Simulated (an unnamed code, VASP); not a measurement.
One calculation of Sn, two programs

```xyz
2
Lattice="3.3644 0.0000 0.0000 -1.6822 2.9136 0.0000 0.0000 0.0000 5.6692" Properties=species:S:1:pos:R:3 pbc="T T T"
Sn    0.0000    1.9424    1.4173
Sn    1.6822    0.9712    4.2519
```

Alike in both runs: functional PBE; k mesh 15 × 15 × 8; occupations gaussian, width 0.1 eV; no spin polarisation.

The unnamed code relaxed the structure, and its values are those at the end. VASP's run is a single point on that final structure, the one shown.

|  | VASP | unnamed code |
| --- | --- | --- |
| version | VASP 6.6.1 | unnamed code |
| potentials or method | VASP PAW PBE potentials, release 64 (Sn_d) | scalar-relativistic, plane waves, PAW |
| plane-wave cutoff (eV) | 520 | 420 |
| valence electrons in the cell | 28 | 28 |

|  | VASP | unnamed code | unnamed code less VASP |
| --- | --- | --- | --- |
| gap on the k mesh at the Fermi level (eV) | none | none | - |
| pressure (GPa) | -0.1 | -0.1 | +0.07 |

A gap of «none» marks a metal or a gap that the smearing closes.

Time and hardware:

|  | unnamed code | VASP |
| --- | --- | --- |
| wall time | 50 s | not given |
| run on | 1 thread | 1 core |
| processor | not recorded | AMD EPYC 7R43 (Zen 3) |
| launch command | `dft run input.yaml --threads 1 --pin off --max-ram 1331MiB --backend cpu --events-out ev --progress --plain --runs-dir out` | `mpirun -np 1 vasp_std > vasp.out` |

Each run was timed once on a host shared with other jobs, which can slow it. The unnamed code's time covers its whole relaxation, of 5 steps. The unnamed code was a development build. These times show the scale of the cost.
